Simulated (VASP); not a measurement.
# BeSe2 (P-6m2) in VASP: a series of runs, part 2 of 2

VASP 6.6.1.

## Step 3: Relaxation of cell and atoms, PBE

This run uses another cell than the first one, of 20.48 Å³/atom.

INCAR

```
  PREC = Accurate
  ENCUT = 600
  EDIFF = 1E-7
  ISMEAR = 0
  SIGMA = 0.2
  LREAL = F
  LASPH = T
  NELM = 120
  ALGO = Normal
  ISIF = 3
  LWAVE = F
  LCHARG = F
  GGA = PE
  IBRION = 2
  NSW = 36
  EDIFFG = -0.08
  GGA_COMPAT = F
  NELMIN = 4
```

KPOINTS

```
regular mesh
0
Gamma
  6 6 4
```

POSCAR

```
BeSe2
1.0
    3.6066338400      0.0000000000      0.0000000000
   -1.8033169200      3.1234365200      0.0000000000
    0.0000000000      0.0000000000      5.4542107000
Be Se
1 2
Direct
    0.6666666700      0.3333333300      0.0000000000
    0.0000000000      0.0000000000      0.7168119300
    0.0000000000      0.0000000000      0.2831880700
```

Potentials or basis: VASP PAW PBE potentials, release 64 (Be, Se).

Launch:

```
$ cat potpaw_PBE.64/Be/POTCAR potpaw_PBE.64/Se/POTCAR > POTCAR
$ mpirun -np 1 vasp_std > vasp.out
```

OUTCAR:

```text
PREC = Accurate
   ENCUT = 600
   EDIFF = 1E-7
   ISMEAR = 0
   LREAL = F
   LASPH = T
   NELM = 120
   ISIF = 3
   GGA = PE
   IBRION = 2
   NSW = 36
   EDIFFG = -0.08
   NELMIN = 4

 ion  position               nearest neighbor table
   1  0.667  0.333  0.000-
   2  0.000  0.000  0.717-   3 2.37
   3  0.000  0.000  0.283-   2 2.37

  LATTYP: Found a hexagonal cell.
 ALAT       =     3.6066338400
 C/A-ratio  =     1.5122718141

  Lattice vectors:

 A1 = (   3.6066338400,   0.0000000000,   0.0000000000)
 A2 = (  -1.8033169200,   3.1234365200,   0.0000000000)
 A3 = (   0.0000000000,   0.0000000000,   5.4542107000)

Analysis of symmetry for initial positions (statically):
=====================================================================
 Subroutine PRICEL returns:
 Original cell was already a primitive cell.

 Routine SETGRP: Setting up the symmetry group for a
 hexagonal supercell.

 Subroutine GETGRP returns: Found 12 space group operations
 (whereof 12 operations were pure point group operations)
 out of a pool of 24 trial point group operations.

The static configuration has the point symmetry D_3h.

Analysis of symmetry for dynamics (positions and initial velocities):
=====================================================================
 Subroutine PRICEL returns:
 Original cell was already a primitive cell.

 Routine SETGRP: Setting up the symmetry group for a
 hexagonal supercell.

 Subroutine GETGRP returns: Found 12 space group operations
 (whereof 12 operations were pure point group operations)
 out of a pool of 24 trial point group operations.

The dynamic configuration has the point symmetry D_3h.

 Subroutine INISYM returns: Found 12 space group operations
 (whereof 12 operations are pure point group operations),
 and found     1 'primitive' translations

----------------------------------------------------------------------------------------

                                     Primitive cell

  volume of cell :      61.4422

  direct lattice vectors                    reciprocal lattice vectors
     3.606633840  0.000000000  0.000000000     0.277266849  0.160080090  0.000000000
    -1.803316920  3.123436520  0.000000000     0.000000000  0.320160180  0.000000000
     0.000000000  0.000000000  5.454210700     0.000000000  0.000000000  0.183344585

  length of vectors
     3.606633840  3.606633833  5.454210700     0.320160180  0.320160180  0.183344585

  position of ions in fractional coordinates (direct lattice)
     0.666666670  0.333333330  0.000000000
     0.000000000  0.000000000  0.716811930
     0.000000000  0.000000000  0.283188070

  ion indices of the primitive-cell ions
   primitive index   ion index
                 1           1
                 2           2
                 3           3

----------------------------------------------------------------------------------------

 KPOINTS: regular mesh

Automatic generation of k-mesh.
 Grid dimensions read from file:
 generate k-points for:    6    6    4

 Generating k-lattice:

  Cartesian coordinates                     Fractional coordinates (reciprocal lattice)
     0.046211141  0.026680015  0.000000000     0.166666667  0.000000000  0.000000000
     0.000000000  0.053360030  0.000000000     0.000000000  0.166666667  0.000000000
     0.000000000  0.000000000  0.045836146     0.000000000  0.000000000  0.250000000

  Length of vectors
     0.053360030  0.053360030  0.045836146

  Shift w.r.t. Gamma in fractional coordinates (k-lattice)
     0.000000000  0.000000000  0.000000000

 Subroutine IBZKPT returns following result:
 ===========================================

 Found     21 irreducible k-points:

 Following reciprocal coordinates:
            Coordinates               Weight
  0.000000  0.000000  0.000000      1.000000
  0.166667  0.000000  0.000000      6.000000
  0.333333 -0.000000  0.000000      6.000000
  0.500000 -0.000000  0.000000      3.000000
  0.166667  0.166667  0.000000      6.000000
  0.333333  0.166667  0.000000     12.000000
[... 13 lines left out ...]
  0.333333  0.166667  0.500000     12.000000
  0.333333  0.333333  0.500000      2.000000
   k-points           NKPTS =     21   k-points in BZ     NKDIM =     21   number of bands    NBANDS=     11
   number of dos      NEDOS =    301   number of ions     NIONS =      3
   total plane-waves  NPLWV =  43200
   dimension x,y,z NGX =    30 NGY =   30 NGZ =   48
   dimension x,y,z NGXF=    60 NGYF=   60 NGZF=   96
   ions per type =               1   2
   NGX,Y,Z   is equivalent  to a cutoff of  13.83, 13.83, 14.63 a.u.
   NGXF,Y,Z  is equivalent  to a cutoff of  27.66, 27.66, 29.26 a.u.
 SYSTEM =  unknown system
   PREC   = accura    normal or accurate (medium, high low for compatibility)
   ISTART =      0    job   : 0-new  1-cont  2-samecut
   ICHARG =      2    charge: 1-file 2-atom 10-const
   ISPIN  =      1    spin polarized calculation?
   LNONCOLLINEAR =      F non collinear calculations
   LSORBIT =      F    spin-orbit coupling
   LASPH  =      T    aspherical Exc in radial PAW
   ENCUT  =  600.0 eV  44.10 Ry    6.64 a.u.   7.20  7.20 10.89*2*pi/ulx,y,z
   NELM   =    120;   NELMIN=  4; NELMDL= -5     # of ELM steps
   EDIFF  = 0.1E-06   stopping-criterion for ELM
   LREAL  =      F    real-space projection
   EDIFFG = -.8E-01   stopping-criterion for IOM
   NSW    =     36    number of steps for IOM
   IBRION =      2    ionic relax: 0-MD 1-quasi-New 2-CG
   NFREE  =      1    steps in history (QN), initial steepest desc. (CG)
   ISIF   =      3    stress and relaxation
   ISYM   =      2    0-nonsym 1-usesym 2-fastsym
   POTIM  = 0.5000    time-step for ionic-motion
   TEBEG  =    0.0;   TEEND  =   0.0 temperature during run
   PSTRESS=    0.0 pullay stress
   NELECT =      14.0000    total number of electrons
   NUPDOWN=      -1.0000    fix difference up-down
   EMIN   =  10.00;   EMAX   =-10.00  energy-range for DOS
   EFERMI =   0.00;   METHOD = LEGACY
   ISMEAR =     0;   SIGMA  =   0.20  broadening in eV -4-tet -1-fermi 0-gaus
   EFERMI_NEDOS =   21; number of points for ismear=-14 and -15
   IALGO  =     38    algorithm
   IMIX   =      4    mixing-type and parameters
     AMIX     =   0.40;   BMIX     =  1.00
     AMIX_MAG =   1.60;   BMIX_MAG =  1.00
  volume/ion in A,a.u.               =      20.48       138.21
  Fermi-wavevector in a.u.,A,eV,Ry     =   0.999912  1.889560 13.603443  0.999825
  Thomas-Fermi vector in A             =   2.132234
   LORBIT       =      0    0 simple, 1 ext, 2 COOP (PROOUT), +10 PAW based schemes
   GGA     = PE    functional components
   LHFCALC =     F    Hartree Fock is set to
   AEXX    =    0.0000 exact exchange contribution
   IVDW    =     0    specifies the selected vdW correction
   LEPSILON=     F    determine dielectric tensor
   LRPA    =     F    only Hartree local field effects (RPA)
 conjugate gradient relaxation of ions
 non-spin polarized calculation
 Gauss-broadening in eV      SIGMA  =   0.20
  energy-cutoff  :      600.00
  volume of cell :       61.44
 maximum number of plane-waves:      2085
 NGX is ok and might be reduce to    30

--------------------------------------- Ionic step        1  -------------------------------------------

 number of electron      14.0000001 magnetization

 Free energy of the ion-electron system (eV)
  ---------------------------------------------------
  ext. energy  EPLUGINS =         0.00000000
  ---------------------------------------------------
  free energy    TOTEN  =       -10.66856386 eV

  energy without entropy =      -10.65764663  energy(sigma->0) =      -10.66310525

------------------------ aborting loop because EDIFF is reached ----------------------------------------

  FORCE on cell =-STRESS in cart. coord.  units (eV):
  Direction    XX          YY          ZZ          XY          YZ          ZX
  --------------------------------------------------------------------------------------
  -------------------------------------------------------------------------------------
  Total       -0.6122882     -0.6122882     -2.2702058      0.0000000      0.0000000     -0.0000000
  in kB      -15.9661364    -15.9661363    -59.1982893      0.0000000      0.0000000     -0.0000000
  external PRESSURE =     -30.3768540 kB  Pullay stress =       0.0000000 kB
[... 207 lines left out ...]
  energy  without entropy=      -11.2990684935  energy(sigma->0) =      -11.30533677

--------------------------------------- Ionic step        7  -------------------------------------------

 number of electron      13.9999999 magnetization

 Free energy of the ion-electron system (eV)
  ---------------------------------------------------
  ext. energy  EPLUGINS =         0.00000000
  ---------------------------------------------------
  free energy    TOTEN  =       -11.31342249 eV

  energy without entropy =      -11.30053025  energy(sigma->0) =      -11.30697637

 E-fermi :   4.0906     XC(G=0):  -9.4992

 val. band max:        4.0760105457   @ k =   0.1667   0.1667   0.0000
 cond. band min:       4.0972843234   @ k =   0.0000   0.0000   0.5000
 fundamental gap:      0.0212737777
 Fermi energy:         4.0906467020

 k-point     1 :       0.0000    0.0000    0.0000
  band No.  band energies     occupation
      1     -11.2360      2.00000
      2      -8.0681      2.00000
      3      -2.9493      2.00000
      4       2.4550      2.00000
      5       2.4550      2.00000
      6       5.1525      0.00000
      7       5.1525      0.00000
      8       6.8775      0.00000
      9       7.0731      0.00000
     10       8.5634      0.00000
     11       8.5634      0.00000
[... 308 lines left out ...]
  FREE ENERGIE OF THE ION-ELECTRON SYSTEM (eV)
  ---------------------------------------------------
  free  energy   TOTEN  =       -11.3134224908 eV

  energy  without entropy=      -11.3005302461  energy(sigma->0) =      -11.30697637

 reached required accuracy - stopping structural energy minimisation
```

OSZICAR:

```text
N       E                     dE             d eps       ncg     rms          rms(c)
DAV:   1     0.581834708095E+02    0.58183E+02   -0.63187E+03   462   0.119E+03
DAV:   2    -0.618840779128E+01   -0.64372E+02   -0.60664E+02   657   0.167E+02
DAV:   3    -0.106462014499E+02   -0.44578E+01   -0.43711E+01   600   0.519E+01
[... 59 lines left out ...]
DAV:   2    -0.113135058180E+02   -0.61743E-03   -0.88791E-03   525   0.717E-01    0.748E-02
DAV:   3    -0.113134268726E+02    0.78945E-04   -0.25407E-04   556   0.114E-01    0.295E-02
DAV:   4    -0.113134216813E+02    0.51913E-05   -0.30474E-05   538   0.381E-02    0.132E-02
DAV:   5    -0.113134224039E+02   -0.72263E-06   -0.32446E-06   521   0.119E-02    0.403E-03
DAV:   6    -0.113134224908E+02   -0.86904E-07   -0.31430E-07   492   0.359E-03
   7 F= -.11313422E+02 E0= -.11306976E+02  d E =-.181744E-02
```

Wall time 86 s (1 thread of Intel Xeon 8481C, shared host); peak memory 0.22 GiB.

Results:

* Free energy: -11.3134 eV
* Relaxed volume: 19.44 Å³/atom
* Relaxed cell: a = 3.554 Å, b = 3.554 Å, c = 5.331 Å, α = 90.00°, β = 90.00°, γ = 120.00°
* Space group after relaxing (to 0.1 Å): P-6m2 (No. 187)
* Energy gained by relaxing: 215.0 meV/atom
* Ionic steps: 7
* Pressure after relaxing: 0.1 GPa
* Largest force after relaxing: 0.018 eV/Å
* Band gap on the k mesh: zero (bands 7 and 8 overlap by 2.37 eV)

Forces in eV/Å, atoms in the order of the input:
```
Be   0.000  0.000  0.000
Se   0.000  0.000 -0.018
Se   0.000  0.000  0.018
```

Stress tensor (GPa, compression positive):
```
0.06 0.00 0.00
0.00 0.06 0.00
0.00 0.00 0.28
```

Step by step:
```
step  energy change (eV)  largest force (eV/Å)  pressure (GPa)  volume (Å³)
   1              0.0000                3.0832           -3.04        61.44
   2             -0.6157                0.5960            0.30        58.04
   3             -0.6242                0.1167            1.43        57.57
   4             -0.6246                0.2008            1.23        57.65
   5             -0.6412                0.1929           -0.74        58.74
   6             -0.6430                0.1798           -0.30        58.46
   7             -0.6449                0.0179            0.13        58.31
```

Final structure:
```yaml
crystal:
  lattice:
    - [3.55409, 0.00000, 0.00000]
    - [-1.77705, 3.07793, 0.00000]
    - [0.00000, 0.00000, 5.33059]
  atoms:
    - { symbol: Be, position: [0.66667, 0.33333, 0.00000] }
    - { symbol: Se, position: [0.00000, 0.00000, 0.75188] }
    - { symbol: Se, position: [0.00000, 0.00000, 0.24812] }
```

Levels at points of the mesh, in eV from the Fermi level:
```tsv
k point	band 3	band 4	band 5	band 6	band 7	band 8	band 9	band 10	band 11
(0.00, 0.00, 0.00)	-7.04	-1.64	-1.64	1.06	1.06	2.79	2.98	4.47	4.47
(0.50, 0.00, 0.00)	-6.57	-6.08	-3.54	-3.08	0.07	2.03	2.81	4.18	5.64
(0.00, 0.00, 0.50)	-2.89	-2.51	-1.08	-1.08	0.01	0.01	3.28	4.68	4.84
(0.50, 0.00, 0.50)	-6.02	-4.74	-2.59	-2.02	-1.32	-1.05	3.07	4.29	5.68
```

The gap in the log of VASP goes by the Fermi energy; the results here count the filled bands.